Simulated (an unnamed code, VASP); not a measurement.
## As in VASP and in the unnamed code

```
As
1.0
     3.69963    0.00000    0.00000
     0.00000    4.51091    0.00000
     0.00000    0.00000   22.40452
As
4
Direct
  0.50000 0.93724 0.44634
  0.00000 0.56276 0.44634
  0.50000 0.06276 0.55366
  0.00000 0.43724 0.55366
```

Alike in both runs: functional PBE; dispersion D3(BJ); k mesh 7 × 6 × 1; occupations gaussian, width 0.05 eV; no spin polarisation.

The unnamed code relaxed the structure, and its values are those at the end. VASP's run is a single point on that final structure, the one shown.

|  | VASP | unnamed code |
| --- | --- | --- |
| version | VASP 6.6.1 | unnamed code |
| potentials or method | VASP PAW PBE potentials, release 64 (As) | scalar-relativistic, plane waves, PAW |
| plane-wave cutoff (eV) | 520 | 420 |
| valence electrons in the cell | 20 | 60 |

```csv
,VASP,unnamed code,unnamed code less VASP
gap on the k mesh at the Fermi level (eV),0.54,0.55,+0.012
rms of the force components (eV/Å),0.053,0.018,-0.0347
```

VASP's potentials hold 20 valence electrons a cell and the unnamed code's 60, so a difference there can come from the potentials and not from the codes.

How long it took:

|  | VASP | unnamed code |
| --- | --- | --- |
| wall time | not given | 35 s |
| run on | 1 core | 1 thread |
| processor | Intel Xeon Platinum 8259CL (Skylake/Cascade Lake) | Arm Neoverse V2 |
| launch command | `mpirun -np 1 vasp_std > vasp.out` | `dft run input.yaml --threads 1 --pin off --max-ram 2211MiB --backend cpu --events-out ev --progress --plain --runs-dir out` |

Each time is that of a single run on a shared host, so it is rough. The unnamed code's time covers its whole relaxation, of 2 steps. The unnamed code was a development build.
